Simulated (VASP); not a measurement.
# TiNi (P2_1/m) in VASP: single point with r2SCAN

Aim: the single point of TiNi with r2SCAN.

All numbers are computed with VASP 6.6.1; they aren't measurements. Logs are shortened: lines on timing, memory, paths and dates and some standing lists are left out, and cuts for length are marked.

## 1. The cell of the first run

Symmetry: P2_1/m, No. 11, monoclinic system. Conventional cell: a = 2.905 Å, b = 4.137 Å, c = 4.703 Å, α = 90.00°, β = 97.94°, γ = 90.00°. Within 3.3 Å of Ni (site symmetry m) lie 7 Ti at 2.53 to 2.63 Å and 4 Ni at 2.91 to 3.01 Å. Ti (site symmetry m) has 7 Ni at 2.53 to 2.63 Å and 4 Ti at 2.63 to 2.91 Å within 3.3 Å.

## 2. Single point, r2SCAN

Contents of POSCAR:

```
TiNi
1.0
    2.9054355700      0.0000000000      0.0000000000
   -0.6494283700      4.6575229400      0.0000000000
    0.0000000000      0.0000000000      4.1371500200
Ni Ti
2 2
Direct
    0.5887000000      0.2816000000      0.2500000000
    0.4113000000      0.7184000000      0.7500000000
    0.0387000000      0.1748000000      0.7500000000
    0.9613000000      0.8252000000      0.2500000000
```

Contents of INCAR.step1:

```
SYSTEM = TiNi
PREC     = Accurate       ! precision mode
ENCUT    = 520            ! plane-wave cutoff, eV
ISMEAR   = -5             ! smearing method
SIGMA    = 0.0473         ! smearing width, eV
LREAL    = .FALSE.        ! projectors in reciprocal space
LASPH    = .TRUE.         ! aspherical terms in the spheres
NELM     = 100            ! most SCF steps
LMAXMIX  = 4              ! l up to which the mixer works
NBANDS   = 30             ! bands
GGA      = PE             ! functional
ALGO     = Normal         ! electronic algorithm
EDIFF    = 1E-4           ! SCF threshold, eV
LWAVE    = .TRUE.         ! write WAVECAR
LCHARG   = .FALSE.        ! write CHGCAR
```

Contents of INCAR.step2:

```
SYSTEM = TiNi
PREC     = Accurate       ! precision mode
ENCUT    = 520            ! plane-wave cutoff, eV
EDIFF    = 1E-6           ! SCF threshold, eV
ISMEAR   = -1             ! smearing method
SIGMA    = 0.0473         ! smearing width, eV
LREAL    = .FALSE.        ! projectors in reciprocal space
LASPH    = .TRUE.         ! aspherical terms in the spheres
NELM     = 100            ! most SCF steps
ALGO     = Normal         ! electronic algorithm
ISIF     = 2              ! what is computed and relaxed
LWAVE    = .FALSE.        ! write WAVECAR
LCHARG   = .FALSE.        ! write CHGCAR
LMAXMIX  = 4              ! l up to which the mixer works
METAGGA  = R2SCAN         ! meta-GGA
LMIXTAU  = .TRUE.       
LORBIT   = 11             ! projections on sites
NBANDS   = 30             ! bands
ISTART   = 1
```

Contents of KPOINTS:

```
Automatic mesh
0
G
  10 6 7
  0 0 0
```

Potentials or basis: VASP PAW PBE potentials, release 64 (Ni, Ti_sv).

Started as:

```bash
> cat potpaw_PBE.64/Ni/POTCAR potpaw_PBE.64/Ti_sv/POTCAR > POTCAR
> cp INCAR.step1 INCAR
> mpirun -np 1 vasp_std > vasp.out
> cp INCAR.step2 INCAR
> mpirun -np 1 vasp_std > vasp.out
```

OUTCAR:

```text
SYSTEM = TiNi
   PREC = Accurate
   ENCUT = 520
   EDIFF = 1E-6
   ISMEAR = -1
   LREAL = .FALSE.
   LASPH = .TRUE.
   NELM = 100
   ISIF = 2
   METAGGA = R2SCAN
   LORBIT = 11
   ISTART = 1

 ion  position               nearest neighbor table
   1  0.589  0.282  0.250-   4 2.53   3 2.53   3 2.53   4 2.62   3 2.62   3 2.62   4 2.63   2 3.01
                             2 3.01
   2  0.411  0.718  0.750-   3 2.53   4 2.53   4 2.53   3 2.62   4 2.62   4 2.62   3 2.63   1 3.01
                             1 3.01
   3  0.039  0.175  0.750-   2 2.53   1 2.53   1 2.53   2 2.62   1 2.62   1 2.62   4 2.63   4 2.63
                             2 2.63
   4  0.961  0.825  0.250-   1 2.53   2 2.53   2 2.53   1 2.62   2 2.62   2 2.62   3 2.63   3 2.63
                             1 2.63

  LATTYP: Found a simple monoclinic cell.
 ALAT       =     2.9054355700
 B/A-ratio  =     1.4239345256
 C/A-ratio  =     1.6185462911
 COS(beta)  =    -0.1381003829

  Lattice vectors:

 A1 = (   2.9054355700,   0.0000000000,   0.0000000000)
 A2 = (   0.0000000000,   0.0000000000,  -4.1371500200)
 A3 = (  -0.6494283700,   4.6575229400,   0.0000000000)

Analysis of symmetry for initial positions (statically):
=====================================================================
 Subroutine PRICEL returns:
 Original cell was already a primitive cell.

 Routine SETGRP: Setting up the symmetry group for a
 simple monoclinic supercell.

 Subroutine GETGRP returns: Found  4 space group operations
 (whereof  2 operations were pure point group operations)
 out of a pool of  4 trial point group operations.

The static configuration has the point symmetry S_2 .
 The point group associated with its full space group is C_2h.

Analysis of symmetry for dynamics (positions and initial velocities):
=====================================================================
 Subroutine PRICEL returns:
 Original cell was already a primitive cell.

 Routine SETGRP: Setting up the symmetry group for a
 simple monoclinic supercell.

 Subroutine GETGRP returns: Found  4 space group operations
 (whereof  2 operations were pure point group operations)
 out of a pool of  4 trial point group operations.

The dynamic configuration has the point symmetry S_2 .
 The point group associated with its full space group is C_2h.

[... 101 lines left out ...]
   NELM   =    100;   NELMIN=  2; NELMDL=  0     # of ELM steps
   EDIFF  = 0.1E-05   stopping-criterion for ELM
   LREAL  =      F    real-space projection
   EDIFFG = 0.1E-04   stopping-criterion for IOM
   NSW    =      0    number of steps for IOM
   IBRION =     -1    ionic relax: 0-MD 1-quasi-New 2-CG
   NFREE  =      0    steps in history (QN), initial steepest desc. (CG)
   ISIF   =      2    stress and relaxation
   ISYM   =      2    0-nonsym 1-usesym 2-fastsym
   POTIM  = 0.5000    time-step for ionic-motion
   TEBEG  =    0.0;   TEEND  =   0.0 temperature during run
   PSTRESS=    0.0 pullay stress
   NELECT =      44.0000    total number of electrons
   NUPDOWN=      -1.0000    fix difference up-down
   EMIN   =  10.00;   EMAX   =-10.00  energy-range for DOS
   EFERMI =   0.00;   METHOD = LEGACY
   ISMEAR =    -1;   SIGMA  =   0.05  broadening in eV -4-tet -1-fermi 0-gaus
   EFERMI_NEDOS =   21; number of points for ismear=-14 and -15
   IALGO  =     38    algorithm
   IMIX   =      4    mixing-type and parameters
     AMIX     =   0.40;   BMIX     =  1.00
     AMIX_MAG =   1.60;   BMIX_MAG =  1.00
  volume/ion in A,a.u.               =      14.00        94.45
  Fermi-wavevector in a.u.,A,eV,Ry     =   1.510787  2.854973 31.054986  2.282477
  Thomas-Fermi vector in A             =   2.620930
   LORBIT       =     11    0 simple, 1 ext, 2 COOP (PROOUT), +10 PAW based schemes
   METAGGA = R2SCAN    functional components
   LHFCALC =     F    Hartree Fock is set to
   AEXX    =    0.0000 exact exchange contribution
   IVDW    =     0    specifies the selected vdW correction
   LEPSILON=     F    determine dielectric tensor
   LRPA    =     F    only Hartree local field effects (RPA)
 non-spin polarized calculation
  energy-cutoff  :      520.00
  volume of cell :       55.98
 maximum number of plane-waves:      1529
 NGX is ok and might be reduce to    24
   NGX = 11   NGY = 17   NGZ = 15

 number of electron      44.0000008 magnetization

 Free energy of the ion-electron system (eV)
  ---------------------------------------------------
  ext. energy  EPLUGINS =         0.00000000
  ---------------------------------------------------
  free energy    TOTEN  =       -50.11053893 eV

  energy without entropy =      -50.06895501  energy(sigma->0) =      -50.08974697

 E-fermi :   8.9248     XC(G=0): -13.1976

 val. band max:        8.9173844644   @ k =   0.5000   0.5000   0.0000
 cond. band min:       8.9249533132   @ k =  -0.4000   0.3333   0.1429
 fundamental gap:      0.0075688488
 Fermi energy:         8.9248241490

 k-point     1 :       0.0000    0.0000    0.0000
  band No.  band energies     occupation
      1     -50.5733      2.00000
      2     -50.4433      2.00000
      3     -26.0446      2.00000
      4     -25.8818      2.00000
      5     -25.6015      2.00000
      6     -25.5430      2.00000
[... 781 lines left out ...]
     29      11.7481      0.00000
     30      12.2987      0.00000

 [... further k-points ...]
[... 5 lines left out ...]
  --------------------------------------------------------------------------------------
  -------------------------------------------------------------------------------------
  Total       -2.7221424     -0.5916990      1.1313814      1.1101727      0.0000000      0.0000000
  in kB      -77.9029496    -16.9333905     32.3781546     31.7711995      0.0000000      0.0000000
  external PRESSURE =     -20.8193952 kB  Pullay stress =       0.0000000 kB

 VOLUME and BASIS-vectors are now :
 -----------------------------------------------------------------------------
  energy-cutoff  :      520.00
  volume of cell :       55.98
      direct lattice vectors                 reciprocal lattice vectors
     2.905435570  0.000000000  0.000000000     0.344182473  0.047991575  0.000000000
    -0.649428370  4.657522940  0.000000000     0.000000000  0.214706404  0.000000000
     0.000000000  0.000000000  4.137150020     0.000000000  0.000000000  0.241712289

 POSITION                                       TOTAL-FORCE (eV/Angst)
 -----------------------------------------------------------------------------------
      1.52755      1.31156      1.03429        -0.537922      0.897701      0.000000
      0.72846      3.34596      3.10286         0.537922     -0.897701      0.000000
     -0.00108      0.81414      3.10286        -0.049783      1.939532      0.000000
      2.25709      3.84339      1.03429         0.049783     -1.939532     -0.000000
 -----------------------------------------------------------------------------------
    total drift:                                0.000000     -0.000000      0.000000

  FREE ENERGIE OF THE ION-ELECTRON SYSTEM (eV)
  ---------------------------------------------------
  free  energy   TOTEN  =       -50.1105389261 eV

  energy  without entropy=      -50.0689550121  energy(sigma->0) =      -50.08974697

 total charge

# of ion       s       p       d       tot
------------------------------------------
    1        0.574   0.453   8.345   9.373
    2        0.574   0.453   8.345   9.373
    3        2.243   6.154   1.874  10.271
    4        2.243   6.154   1.874  10.271
--------------------------------------------------
tot          5.634  13.213  20.440  39.287
```

OUTCAR.step1:

```text
SYSTEM = TiNi
   PREC = Accurate
   ENCUT = 520
   ISMEAR = -5
   LREAL = .FALSE.
   LASPH = .TRUE.
   NELM = 100
[... 1031 lines left out ...]
      0.72846      3.34596      3.10286         0.526435     -0.904355      0.000000
     -0.00108      0.81414      3.10286        -0.037162      1.759055      0.000000
      2.25709      3.84339      1.03429         0.037162     -1.759055     -0.000000
 -----------------------------------------------------------------------------------
    total drift:                                0.000000     -0.000000      0.000000

  FREE ENERGIE OF THE ION-ELECTRON SYSTEM (eV)
  ---------------------------------------------------
  free  energy   TOTEN  =       -27.0978763976 eV

  energy  without entropy=      -27.0978763976  energy(sigma->0) =      -27.09787640
```

Wall time 12 min (1 thread of Intel Xeon Platinum 8259CL at 2.50GHz (Skylake/Cascade Lake), shared host); peak memory 0.31 GiB.

What came out:

```yaml
Free_energy: -50.1105 eV
Pressure: -2.1 GPa
Largest_force: 1.940 eV/Å
Band_gap_on_the_k_mesh: zero (band 22 reaches 9.25 eV, above the bottom of band 23 at 8.64 eV)
Valence_electrons_inside_the_program's_atomic_spheres: Ni 9.37; Ti 10.27
```

Forces in eV/Å, atoms in the order of the input:
```
Ni  -0.538  0.898  0.000
Ni   0.538 -0.898  0.000
Ti  -0.050  1.940  0.000
Ti   0.050 -1.940  0.000
```

Caveat: the PAW data sets were made with another functional, which shifts forces and pressure a little; tetrahedron occupations give inexact forces and stress in metals. Spin polarisation is off, so any magnetic state and its effect on volume and gap are missing.
